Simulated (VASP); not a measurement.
# Hf3Si5O16 (a cell with a defect) in VASP: a series of runs, part 2 of 2

VASP 6.6.1. The steps go on from the part before.

### Step 4. Single point, PBE, collinear spin

INCAR reads:

```
  ALGO = Normal
  EDIFF = 1E-6
  ENCUT = 520
  GGA = PE
  GGA_COMPAT = False
  ISIF = 2
  ISMEAR = 0
  ISPIN = 2
  LASPH = True
  LCHARG = False
  LMAXMIX = 4
  LORBIT = 11
  LREAL = False
  LWAVE = False
  MAGMOM = 0 0 0 0.18 0 0 0 0 0 0.02 0.05 0 0 0.04 0 0.04 0.03 0 0 0.03 0 0.05 0 0.01
  NBANDS = 95
  NELECT = 147.0
  NELM = 200
  NUPDOWN = 1.0
  PREC = Accurate
  SIGMA = 0.01
```

KPOINTS reads:

```
Automatic mesh
0
Gamma
  1 1 1
  0.25 0.25 0.25
```

POSCAR reads:

```
Hf3Si5O16
1.0
    6.6465279248      0.0000000000      0.0000000000
    0.0000000000      6.6465279248      0.0000000000
    0.0000000000      0.0000000000      6.0147349639
Hf Si O
3 5 16
Direct
    0.0020496821     -0.0001691182     -0.0002398036
   -0.0029839680      0.5027188115      0.2486692115
    0.5014455158      0.0118728314      0.7466378284
    0.4566588030      0.5612009508      0.5423826364
    0.0086722380      0.5042201615      0.7492342598
    0.4986507216     -0.0141048891      0.2507253939
    0.0008160938      0.0025487550      0.4992362198
    0.5016134167      0.4923008416      0.0089326962
    0.0035668549      0.8199321834      0.3177443188
    0.4934169254      0.2967388331      0.8478452744
    0.2043542254      0.5164108655      0.5752216201
    0.6863080895     -0.0184442986      0.0732451389
    0.3155648332     -0.0154906041      0.0693464098
    0.8386623870      0.5045818108      0.5595500975
    0.0049369516      0.1855387421      0.3173540479
    0.4931691974      0.6728321009      0.8076766882
    0.3100566589      0.5100187620      0.1729565497
    0.8171938041     -0.0023557167      0.6807723754
    0.0093263083      0.6893116341      0.9271448064
    0.5013533262      0.1588587266      0.4363154905
    0.0123695661      0.3130776413      0.9213586273
    0.4881142745      0.7959345919      0.4325547272
    0.1838586233     -0.0017122866      0.6808800091
    0.7080020655      0.5090225535      0.1438318588
```

Potentials or basis: VASP PAW PBE potentials, release 64 (Hf_pv, Si, O).

Started as:

```
cat potpaw_PBE.64/Hf_pv/POTCAR potpaw_PBE.64/Si/POTCAR potpaw_PBE.64/O/POTCAR > POTCAR
mpirun -np 1 vasp_std > vasp.out
```

OUTCAR:

```text
EDIFF = 1E-6
   ENCUT = 520
   GGA = PE
   ISIF = 2
   ISMEAR = 0
   ISPIN = 2
   LASPH = True
   LORBIT = 11
   LREAL = False
   NELECT = 147.0
   NELM = 200
   NUPDOWN = 1.0
   PREC = Accurate

 ion  position               nearest neighbor table
   1  0.002  1.000  1.000-  19 2.11  13 2.13  21 2.14  12 2.15   9 2.26  23 2.27  15 2.27  18 2.28
                             7 3.00   7 3.01   2 3.63   3 3.65   3 3.66   2 3.66
   2  0.997  0.503  0.249-  24 2.02  17 2.13  14 2.15  15 2.15   9 2.15  19 2.30  21 2.34  11 2.40
                             5 3.00   5 3.01   1 3.63   1 3.66
   3  0.501  0.012  0.747-  10 1.99  20 2.11  18 2.14  23 2.15  16 2.28  13 2.31  12 2.33  22 2.37
                             6 2.99   6 3.04   4 3.25   1 3.65   1 3.66
[... 987 lines left out ...]
      3.31430      6.55278      1.50805        -0.014195     -0.056919     -0.013220
[... 16 lines left out ...]
      1.22202      6.63515      4.09531         0.112726      0.017747      0.119557
      4.70576      3.38323      0.86511         0.197361     -0.020201      0.099251
 -----------------------------------------------------------------------------------
    total drift:                               -0.000382     -0.000685     -0.000635

  FREE ENERGIE OF THE ION-ELECTRON SYSTEM (eV)
  ---------------------------------------------------
  free  energy   TOTEN  =      -199.9342565536 eV

  energy  without entropy=     -199.9342565536  energy(sigma->0) =     -199.93425655

 total charge

# of ion       s       p       d       tot
------------------------------------------
    1        0.286   6.572   1.371   8.230
    2        0.291   6.584   1.399   8.275
    3        0.295   6.581   1.419   8.296
    4        0.740   0.749   0.000   1.489
    5        0.670   1.008   0.000   1.678
    6        0.668   1.003   0.000   1.671
[... 16 lines left out ...]
   23        1.557   3.615   0.000   5.172
   24        1.559   3.623   0.000   5.182
--------------------------------------------------
tot         29.217  82.319   4.189 115.724

 magnetization (x)

# of ion       s       p       d       tot
------------------------------------------
    1        0.000   0.000   0.000   0.000
    2        0.000  -0.000   0.003   0.003
    3        0.000   0.000   0.005   0.006
    4        0.222   0.157   0.000   0.378
    5        0.003   0.005   0.000   0.008
    6        0.002   0.003   0.000   0.005
[... 16 lines left out ...]
   23        0.000   0.000   0.000   0.000
   24        0.001   0.008   0.000   0.008
--------------------------------------------------
tot          0.264   0.387   0.009   0.660
```

stdout:

```text
POSCAR found type information on POSCAR HfSiO
 POSCAR found :  3 types and      24 ions
 scaLAPACK will be used
 -----------------------------------------------------------------------------
|                                                                             |
|                                                                             |
|     You have a (more or less) 'large supercell' and for larger cells it     |
|     might be more efficient to use real-space projection operators.         |
|     Therefore, try LREAL= Auto in the INCAR file.                           |
|     Mind: For very accurate calculation, you might also keep the            |
|     reciprocal projection scheme (i.e. LREAL=.FALSE.).                      |
|                                                                             |
 -----------------------------------------------------------------------------

 LDA part: xc-table for (Slater+PW92), standard interpolation
 POSCAR, INCAR and KPOINTS ok, starting setup
 FFT: planning ... GRIDC
 FFT: planning ... GRID_SOFT
 FFT: planning ... GRID
 WAVECAR not read
 entering main loop
 the old and the new charge density differ
 old charge density:   146.00000 new  147.00000
    0.904E+01
```

Wall time 6.9 min (1 thread of Intel Xeon 8481C, shared host); peak memory 0.5 GiB.

Results:

| Property | Result |
| --- | --- |
| Free energy | -199.9343 eV |
| Largest force | 0.222 eV/Å |
| Net moment | 1.00 μB per cell |
| Site moments | Hf +0.00, +0.01 (each value once); Si +0.38, +0.01, +0.00 (each value once); O +0.00, +0.02, +0.04, +0.03, +0.01 (each value once) μB |
| Valence electrons inside the program's atomic spheres | Hf 8.23, 8.28, 8.30; Si 1.49, 1.68, 1.67 (each value once); O 5.17, 5.18, 5.21, 5.16, 5.13, 5.15, 5.14 (each value once) |

Forces on the atoms (eV/Å):
```
Hf   0.092 -0.090 -0.009
Hf  -0.067  0.070 -0.029
Hf  -0.083  0.094  0.004
Si   0.009 -0.016 -0.039
Si   0.030  0.005  0.012
Si  -0.014 -0.057 -0.013
Si   0.018 -0.021  0.004
Si   0.007  0.016 -0.008
O   -0.013 -0.114 -0.125
O    0.028 -0.172 -0.085
O   -0.051 -0.017 -0.051
O    0.119  0.013 -0.139
O   -0.142 -0.013 -0.119
O   -0.013 -0.014 -0.148
O   -0.019  0.125 -0.143
O    0.011  0.080 -0.027
O   -0.158 -0.009  0.083
O   -0.117  0.017  0.140
O    0.017  0.160  0.122
O    0.020  0.009  0.175
O   -0.002 -0.127  0.129
O    0.020  0.064  0.047
O    0.113  0.018  0.120
O    0.197 -0.020  0.099
```

Caveat: the k points lie up to 0.52 Å⁻¹ apart; the cell carries a net charge on a neutralising background, which shifts energy and pressure; the total moment is fixed, so each spin has its own Fermi level and the state may be an excited one.
